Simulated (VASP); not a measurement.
# ZnSe in VASP: a series of runs

ZnSe is run at these levels: PBE+D3(BJ); tasks: single point.

All numbers are computed with VASP 6.6.1; they aren't measurements. Logs are shortened: lines on timing, memory, paths and dates and some standing lists are left out, and cuts for length are marked.

## 1. The cell of the first run

The cell holds a slab with vacuum, 2 atoms: a = 3.876 Å, b = 3.876 Å, c = 28.000 Å, α = 90.00°, β = 90.00°, γ = 120.00°.

## 2. Single point, PBE+D3(BJ)

The input, INCAR:

```
SYSTEM = ZnSe
PREC     = Accurate       ! precision mode
ENCUT    = 400            ! plane-wave cutoff, eV
EDIFF    = 1E-6           ! SCF threshold, eV
ISMEAR   = 0              ! smearing method
SIGMA    = 0.02           ! smearing width, eV
LREAL    = .FALSE.        ! projectors in reciprocal space
LASPH    = .TRUE.         ! aspherical terms in the spheres
NELM     = 120            ! most SCF steps
ALGO     = Normal         ! electronic algorithm
ISIF     = 2              ! what is computed and relaxed
LWAVE    = .FALSE.        ! write WAVECAR
LCHARG   = .TRUE.         ! write CHGCAR
LDIPOL   = .TRUE.       
IDIPOL   = 3            
DIPOL    = 0.5 0.5 0.500
GGA      = PE             ! functional
IVDW     = 12             ! dispersion correction
LELF     = .TRUE.         ! ELF
LVHAR    = .TRUE.       
LVACPOTAV= .TRUE.       
NBANDS   = 16             ! bands
GGA_COMPAT= .FALSE.      
NELMDL   = -8
```

The input, KPOINTS:

```
Automatic mesh
0
G
  9 9 1
  0 0 0
```

The input, POSCAR:

```
ZnSe
1.0
    3.8760000000      0.0000000000      0.0000000000
   -1.9380000000      3.3567144651      0.0000000000
    0.0000000000      0.0000000000     28.0000000000
Zn Se
1 1
Direct
    0.3333333333      0.6666666667      0.5153035714
    0.6666666667      0.3333333333      0.4846964286
```

Potentials or basis: VASP PAW PBE potentials, release 64 (Zn, Se).

Run with:

```
$ cat potpaw_PBE.64/Zn/POTCAR potpaw_PBE.64/Se/POTCAR > POTCAR
$ mpirun -np 1 vasp_std > vasp.out
```

OUTCAR:

```text
SYSTEM = ZnSe
   PREC = Accurate
   ENCUT = 400
   EDIFF = 1E-6
   ISMEAR = 0
   LREAL = .FALSE.
   LASPH = .TRUE.
   NELM = 120
   ISIF = 2
   GGA = PE
   IVDW = 12
   NELMDL = -8
 IVDW          = 12

 ion  position               nearest neighbor table
   1  0.333  0.667  0.515-   2 2.40   2 2.40   2 2.40
   2  0.667  0.333  0.485-   1 2.40   1 2.40   1 2.40

  LATTYP: Found a hexagonal cell.
 ALAT       =     3.8760000000
 C/A-ratio  =     7.2239422085

  Lattice vectors:

 A1 = (   3.8760000000,   0.0000000000,   0.0000000000)
 A2 = (  -1.9380000000,   3.3567144651,   0.0000000000)
 A3 = (   0.0000000000,   0.0000000000,  28.0000000000)

Analysis of symmetry for initial positions (statically):
=====================================================================
 Subroutine PRICEL returns:
 Original cell was already a primitive cell.

 Routine SETGRP: Setting up the symmetry group for a
 hexagonal supercell.

 Subroutine GETGRP returns: Found  6 space group operations
 (whereof  6 operations were pure point group operations)
 out of a pool of 24 trial point group operations.

The static configuration has the point symmetry C_3v.

Analysis of symmetry for dynamics (positions and initial velocities):
=====================================================================
 Subroutine PRICEL returns:
 Original cell was already a primitive cell.

 Routine SETGRP: Setting up the symmetry group for a
 hexagonal supercell.

 Subroutine GETGRP returns: Found  6 space group operations
 (whereof  6 operations were pure point group operations)
 out of a pool of 24 trial point group operations.

The dynamic configuration has the point symmetry C_3v.

 Subroutine INISYM returns: Found  6 space group operations
 (whereof  6 operations are pure point group operations),
 and found     1 'primitive' translations

----------------------------------------------------------------------------------------

                                     Primitive cell

  volume of cell :     364.2975

  direct lattice vectors                    reciprocal lattice vectors
     3.876000000  0.000000000  0.000000000     0.257997936  0.148955178  0.000000000
    -1.938000000  3.356714465  0.000000000     0.000000000  0.297910356  0.000000000
     0.000000000  0.000000000 28.000000000     0.000000000  0.000000000  0.035714286

  length of vectors
     3.876000000  3.876000000 28.000000000     0.297910356  0.297910356  0.035714286

  position of ions in fractional coordinates (direct lattice)
     0.333333333  0.666666667  0.515303571
     0.666666667  0.333333333  0.484696429

  ion indices of the primitive-cell ions
   primitive index   ion index
                 1           1
                 2           2

----------------------------------------------------------------------------------------

 KPOINTS: Automatic mesh

Automatic generation of k-mesh.
 Grid dimensions read from file:
 generate k-points for:    9    9    1

 Generating k-lattice:

  Cartesian coordinates                     Fractional coordinates (reciprocal lattice)
     0.028666437  0.016550575  0.000000000     0.111111111 -0.000000000  0.000000000
     0.000000000  0.033101151  0.000000000     0.000000000  0.111111111  0.000000000
     0.000000000  0.000000000  0.035714286     0.000000000  0.000000000  1.000000000

  Length of vectors
     0.033101151  0.033101151  0.035714286

  Shift w.r.t. Gamma in fractional coordinates (k-lattice)
     0.000000000  0.000000000  0.000000000

 Subroutine IBZKPT returns following result:
 ===========================================

 Found     12 irreducible k-points:

 Following reciprocal coordinates:
            Coordinates               Weight
  0.000000  0.000000  0.000000      1.000000
  0.111111  0.000000  0.000000      6.000000
  0.222222  0.000000  0.000000      6.000000
  0.333333  0.000000  0.000000      6.000000
  0.444444  0.000000  0.000000      6.000000
  0.111111  0.111111  0.000000      6.000000
  0.222222  0.111111  0.000000     12.000000
  0.333333  0.111111  0.000000     12.000000
  0.444444  0.111111  0.000000      6.000000
  0.222222  0.222222  0.000000      6.000000
  0.333333  0.222222  0.000000     12.000000
  0.333333  0.333333  0.000000      2.000000
   k-points           NKPTS =     12   k-points in BZ     NKDIM =     12   number of bands    NBANDS=     16
   number of dos      NEDOS =    301   number of ions     NIONS =      2
   total plane-waves  NPLWV = 150528
   dimension x,y,z NGX =    28 NGY =   28 NGZ =  192
   dimension x,y,z NGXF=    56 NGYF=   56 NGZF=  384
   ions per type =               1   1
   NGX,Y,Z   is equivalent  to a cutoff of  12.01, 12.01, 11.40 a.u.
   NGXF,Y,Z  is equivalent  to a cutoff of  24.02, 24.02, 22.80 a.u.
 SYSTEM =  ZnSe
   PREC   = accura    normal or accurate (medium, high low for compatibility)
   ISTART =      0    job   : 0-new  1-cont  2-samecut
   ICHARG =      2    charge: 1-file 2-atom 10-const
[... 86 lines left out ...]
[... 8 lines left out ...]
     15       1.7049      0.00000
     16       2.1978      0.00000

 k-point     3 :       0.2222    0.0000    0.0000
  band No.  band energies     occupation
      1     -16.4874      2.00000
      2     -10.6211      2.00000
      3     -10.5914      2.00000
      4     -10.4117      2.00000
      5     -10.3401      2.00000
      6     -10.3169      2.00000
[... 8 lines left out ...]
     15       2.0507      0.00000
     16       2.5268      0.00000

 k-point     4 :       0.3333    0.0000    0.0000
  band No.  band energies     occupation
      1     -16.2482      2.00000
      2     -10.5796      2.00000
      3     -10.5593      2.00000
      4     -10.3784      2.00000
      5     -10.2984      2.00000
      6     -10.2904      2.00000
[... 8 lines left out ...]
     15       2.7755      0.00000
     16       3.1841      0.00000

 k-point     5 :       0.4444    0.0000    0.0000
  band No.  band energies     occupation
      1     -16.0776      2.00000
      2     -10.5532      2.00000
      3     -10.5436      2.00000
      4     -10.3572      2.00000
      5     -10.2653      2.00000
      6     -10.1685      2.00000
[... 8 lines left out ...]
     15       3.4398      0.00000
     16       3.9390      0.00000

 k-point     6 :       0.1111    0.1111    0.0000
  band No.  band energies     occupation
      1     -16.5473      2.00000
      2     -10.6255      2.00000
      3     -10.6039      2.00000
      4     -10.4209      2.00000
      5     -10.3421      2.00000
      6     -10.3210      2.00000
[... 8 lines left out ...]
     15       2.0320      0.00000
     16       2.1747      0.00000

 k-point     7 :       0.2222    0.1111    0.0000
  band No.  band energies     occupation
      1     -16.3298      2.00000
      2     -10.5860      2.00000
      3     -10.5714      2.00000
      4     -10.3973      2.00000
      5     -10.3306      2.00000
      6     -10.2915      2.00000
[... 8 lines left out ...]
     15       2.4757      0.00000
     16       2.8974      0.00000

 k-point     8 :       0.3333    0.1111    0.0000
  band No.  band energies     occupation
      1     -16.1208      2.00000
      2     -10.5671      2.00000
      3     -10.5234      2.00000
      4     -10.3690      2.00000
      5     -10.2941      2.00000
      6     -10.2082      2.00000
[... 8 lines left out ...]
     15       3.0592      0.00000
     16       3.5631      0.00000

 k-point     9 :       0.4444    0.1111    0.0000
  band No.  band energies     occupation
      1     -16.0329      2.00000
      2     -10.5627      2.00000
      3     -10.5098      2.00000
      4     -10.3556      2.00000
      5     -10.2754      2.00000
      6     -10.1090      2.00000
[... 8 lines left out ...]
     15       3.5545      0.00000
     16       3.6350      0.00000

 k-point    10 :       0.2222    0.2222    0.0000
  band No.  band energies     occupation
      1     -16.1388      2.00000
      2     -10.5733      2.00000
      3     -10.4995      2.00000
      4     -10.3901      2.00000
      5     -10.3135      2.00000
      6     -10.2135      2.00000
[... 8 lines left out ...]
     15       3.0849      0.00000
     16       3.3378      0.00000

 k-point    11 :       0.3333    0.2222    0.0000
  band No.  band energies     occupation
      1     -16.0065      2.00000
      2     -10.5735      2.00000
      3     -10.4527      2.00000
      4     -10.3706      2.00000
      5     -10.3012      2.00000
      6     -10.0836      2.00000
[... 8 lines left out ...]
     15       3.6590      0.00000
     16       3.9504      0.00000

 k-point    12 :       0.3333    0.3333    0.0000
  band No.  band energies     occupation
      1     -15.9609      2.00000
      2     -10.5776      2.00000
      3     -10.4075      2.00000
      4     -10.3802      2.00000
      5     -10.3102      2.00000
      6     -10.0155      2.00000
[... 8 lines left out ...]
     15       4.0828      0.00000
     16       4.4578      0.00000

------------------------ aborting loop because EDIFF is reached ----------------------------------------

 Edisp (eV)   -0.30002

 E8    (eV) :    -0.1349

  FORCE on cell =-STRESS in cart. coord.  units (eV):
  Direction    XX          YY          ZZ          XY          YZ          ZX
  --------------------------------------------------------------------------------------
  -------------------------------------------------------------------------------------
  Total       0.82169     0.82169    -0.81276    -0.00000     0.00000    -0.00000
  in kB       3.61380     3.61380    -3.57450    -0.00000     0.00000    -0.00000
  external pressure =        1.22 kB  Pullay stress =        0.00 kB

 VOLUME and BASIS-vectors are now :
 -----------------------------------------------------------------------------
  energy-cutoff  :      400.00
  volume of cell :      364.30
      direct lattice vectors                 reciprocal lattice vectors
     3.876000000  0.000000000  0.000000000     0.257997936  0.148955178  0.000000000
    -1.938000000  3.356714465  0.000000000     0.000000000  0.297910356  0.000000000
     0.000000000  0.000000000 28.000000000     0.000000000  0.000000000  0.035714286

 POSITION                                       TOTAL-FORCE (eV/Angst)
 -----------------------------------------------------------------------------------
     -0.00000      2.23781     14.42850        -0.000000     -0.000000     -0.873595
      1.93800      1.11890     13.57150         0.000000      0.000000      0.873595
 -----------------------------------------------------------------------------------
    total drift:                               -0.000001      0.000001      0.000326

  FREE ENERGIE OF THE ION-ELECTRON SYSTEM (eV)
  ---------------------------------------------------
  free  energy   TOTEN  =        -5.5777508036 eV

  energy  without entropy=       -5.5777508036  energy(sigma->0) =       -5.57775080

 vacuum level on the upper side and lower side of the slab        -0.077         1.693
```

It took 3.1 min on 1 thread of Intel Xeon 8481C, shared host; peak memory 0.39 GiB.

Results:

- Free energy: -5.5778 eV
- Largest force: 0.874 eV/Å
- Band gap on the k mesh: 1.70 eV
- Dispersion energy per atom: -0.150 eV

Forces in eV/Å, atoms in the order of the input:
```
Zn   0.000  0.000 -0.874
Se   0.000  0.000  0.874
```

## 3. Single point, PBE+D3(BJ)

This run uses another cell than the first one.

The input, INCAR:

```
PREC     = Accurate       # precision mode
ENCUT    = 400            # plane-wave cutoff, eV
EDIFF    = 1E-6           # SCF threshold, eV
ISMEAR   = 0              # smearing method
SIGMA    = 0.02           # smearing width, eV
LREAL    = F              # projectors in reciprocal space
LASPH    = T              # aspherical terms in the spheres
NELM     = 120            # most SCF steps
ALGO     = Normal         # electronic algorithm
ISIF     = 2              # what is computed and relaxed
LWAVE    = F              # write WAVECAR
LCHARG   = F              # write CHGCAR
LDIPOL   = T            
IDIPOL   = 3            
DIPOL    = 0.5 0.5 0.500
GGA      = PE             # functional
IVDW     = 12             # dispersion correction
NBANDS   = 16             # bands
GGA_COMPAT= F            
NELMDL   = -8
```

The input, KPOINTS:

```
Automatic mesh
0
Gamma
  9 9 1
```

The input, POSCAR:

```
ZnSe
1.0
    3.9410000000      0.0000000000      0.0000000000
   -1.9705000000      3.4130061163      0.0000000000
    0.0000000000      0.0000000000     28.0000000000
Zn Se
1 1
Direct
    0.3333333333      0.6666666667      0.5178571429
    0.6666666667      0.3333333333      0.4821428571
```

Potentials or basis: VASP PAW PBE potentials, release 64 (Zn, Se).

Run with:

```
$ cat potpaw_PBE.64/Zn/POTCAR potpaw_PBE.64/Se/POTCAR > POTCAR
$ mpirun -np 1 vasp_std > vasp.out
```

Run time: 2.8 min. Hardware: 1 thread of Intel Xeon (Emerald Rapids), shared host; peak memory 0.41 GiB.

It converged, with:

```
Free energy                : -5.4061 eV
Largest force              : 1.558 eV/Å
Band gap on the k mesh     : 1.36 eV
Dispersion energy per atom : -0.143 eV
```

Forces in eV/Å, atoms in the order of the input:
```
Zn   0.000  0.000 -1.558
Se   0.000  0.000  1.558
```

Levels at points of the mesh, in eV from the valence-band top:
| k point | band 7 | band 8 | band 9 | band 10 | band 11 | band 12 |
| --- | --- | --- | --- | --- | --- | --- |
| (0.00, 0.00, 0.00) | -3.04 | 0.00 | 0.00 | 1.36 | 3.28 | 3.89 |

## 4. Single point, PBE+D3(BJ)

The input, INCAR:

```
PREC = Accurate
ENCUT = 400
EDIFF = 1E-6
ISMEAR = 0
SIGMA = 0.02
LREAL = F
LASPH = T
NELM = 120
ALGO = Normal
ISIF = 2
LWAVE = F
LCHARG = F
LDIPOL = T
IDIPOL = 3
DIPOL = 0.5 0.5 0.500
GGA = PE
IVDW = 12
NBANDS = 16
GGA_COMPAT = F
NELMDL = -8
```

The input, KPOINTS:

```
regular mesh
0
Gamma
  9 9 1
```

The input, POSCAR:

```
ZnSe
1.0
    3.8760000000      0.0000000000      0.0000000000
   -1.9380000000      3.3567144651      0.0000000000
    0.0000000000      0.0000000000     28.0000000000
Zn Se
1 1
Direct
    0.3333333333      0.6666666667      0.5025535714
    0.6666666667      0.3333333333      0.4974464286
```

Run with:

```
$ cat potpaw_PBE.64/Zn/POTCAR potpaw_PBE.64/Se/POTCAR > POTCAR
$ mpirun -np 1 vasp_std > vasp.out
```

Run time: 4.3 min. Hardware: 1 thread of Intel Xeon 8481C, shared host; peak memory 0.38 GiB.

Results (log left out):

```yaml
Free_energy: -5.5997 eV
Largest_force: 0.182 eV/Å
Band_gap_on_the_k_mesh: 2.41 eV
Dispersion_energy_per_atom: -0.152 eV
```

Forces on the atoms (eV/Å):
```
Zn   0.000  0.000  0.182
Se   0.000  0.000 -0.182
```

Levels at points of the mesh, in eV from the valence-band top:
```tsv
k point	band 7	band 8	band 9	band 10	band 11	band 12
(0.00, 0.00, 0.00)	-2.12	0.00	0.00	2.41	4.89	5.38
```

## 5. Single point, PBE+D3(BJ)

This run uses another cell than the first one.

The input, INCAR:

```
SYSTEM = ZnSe
PREC     = Accurate       ! precision mode
ENCUT    = 400            ! plane-wave cutoff, eV
EDIFF    = 1E-6           ! SCF threshold, eV
ISMEAR   = 0              ! smearing method
SIGMA    = 0.02           ! smearing width, eV
LREAL    = .FALSE.        ! projectors in reciprocal space
LASPH    = .TRUE.         ! aspherical terms in the spheres
NELM     = 120            ! most SCF steps
ALGO     = Normal         ! electronic algorithm
ISIF     = 2              ! what is computed and relaxed
LWAVE    = .FALSE.        ! write WAVECAR
LCHARG   = .FALSE.        ! write CHGCAR
LDIPOL   = .TRUE.       
IDIPOL   = 3            
DIPOL    = 0.5 0.5 0.500
GGA      = PE             ! functional
IVDW     = 12             ! dispersion correction
NBANDS   = 16             ! bands
GGA_COMPAT= .FALSE.      
NELMDL   = -8
```

The input, KPOINTS:

```
Automatic mesh
0
G
  9 9 1
  0 0 0
```

The input, POSCAR:

```
ZnSe
1.0
    4.0720000000      0.0000000000      0.0000000000
   -2.0360000000      3.5264554442      0.0000000000
    0.0000000000      0.0000000000     28.0000000000
Zn Se
1 1
Direct
    0.3333333333      0.6666666667      0.5153035714
    0.6666666667      0.3333333333      0.4846964286
```

Run with:

```
$ cat potpaw_PBE.64/Zn/POTCAR potpaw_PBE.64/Se/POTCAR > POTCAR
$ mpirun -np 1 vasp_std > vasp.out
```

Wall time 2.3 min (1 thread of Intel Xeon 8481C, shared host); peak memory 0.41 GiB.

It converged, with:

```yaml
Free_energy: -5.5313 eV
Largest_force: 1.247 eV/Å
Band_gap_on_the_k_mesh: 1.69 eV
Dispersion_energy_per_atom: -0.133 eV
```

Forces on the atoms (eV/Å):
```
Zn   0.000  0.000 -1.247
Se   0.000  0.000  1.247
```

Levels at points of the mesh, in eV from the valence-band top:
| k point | band 6 | band 7 | band 8 | band 9 | band 10 | band 11 | band 12 | band 13 |
| --- | --- | --- | --- | --- | --- | --- | --- | --- |
| (0.00, 0.00, 0.00) | -6.02 | -2.38 | 0.00 | 0.00 | 1.69 | 3.55 | 4.51 | 5.08 |

## 6. The runs side by side

```csv
cell,gap on the mesh (eV),largest force (eV/Å)
"a = 3.876, b = 3.876, c = 28.000 Å, angles 90.0, 90.0, 120.0°, 2 atoms, atomic positions A",1.70,0.87
"a = 3.941, b = 3.941, c = 28.000 Å, angles 90.0, 90.0, 120.0°, 2 atoms, atomic positions B",1.36,1.56
"a = 3.876, b = 3.876, c = 28.000 Å, angles 90.0, 90.0, 120.0°, 2 atoms, atomic positions C",2.41,0.18
"a = 4.072, b = 4.072, c = 28.000 Å, angles 90.0, 90.0, 120.0°, 2 atoms, atomic positions A",1.69,1.25
```

Alike in all rows: task single point; level PBE+D3(BJ); potentials or basis VASP PAW PBE potentials, release 64 (Zn, Se); no spin polarisation; k mesh 9 × 9 × 1; cutoff (eV) 400; smearing gaussian 0.02 eV.

Absolute energies hang on the potentials; compare differences alone.
